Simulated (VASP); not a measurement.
A run of VASP 6.6.1 is set up as follows.

Contents of INCAR:

```
SYSTEM = P2F
ALGO = Normal
DIPOL = 0.5 0.5 0.273
EDIFF = 1E-7
EDIFFG = -0.025
ENCUT = 520
GGA = PE
GGA_COMPAT = .False.
IBRION = 2
IDIPOL = 3
ISIF = 2
ISMEAR = 0
ISPIN = 2
IVDW = 12
LASPH = .True.
LCHARG = .False.
LDIPOL = .True.
LORBIT = 11
LREAL = .False.
LWAVE = .False.
MAGMOM = 0 0 1
NELM = 200
NELMDL = -8
NELMIN = 4
NSW = 36
PREC = Accurate
SIGMA = 0.05
```

Contents of KPOINTS:

```
k-points
0
Gamma
  9 9 1
  0 0 0
```

Contents of POSCAR:

```
P2F
1.0
    3.2540552129      0.0000000000      0.0000000000
   -1.6270276064      2.8180944797      0.0000000000
    0.0000000000      0.0000000000     16.7452459544
P F
2 1
Selective dynamics
Direct
    0.3333333333      0.6666666667      0.3132379165  F F F
    0.6666666667      0.3333333333      0.2388737682  F F F
    1.0000000000      1.0000000000      0.2657220169  F F T
```

Potentials or basis: VASP PAW PBE potentials, release 64 (P, F).

Launch:

```bash
$ cat potpaw_PBE.64/P/POTCAR potpaw_PBE.64/F/POTCAR > POTCAR
$ mpirun -np 1 vasp_std > vasp.out
```

(1) Estimate the energy gained by relaxing.

(2) Predict the dispersion energy per atom.

Results:

(1) 1800.3 meV/atom.

(2) -0.176 eV.

Timing: the PBE+D3(BJ) relaxation behind this (3 atoms in its input) took 22 min of wall time on one MPI rank of Intel Xeon 8259CL. The host was shared with other jobs, which can slow a run.
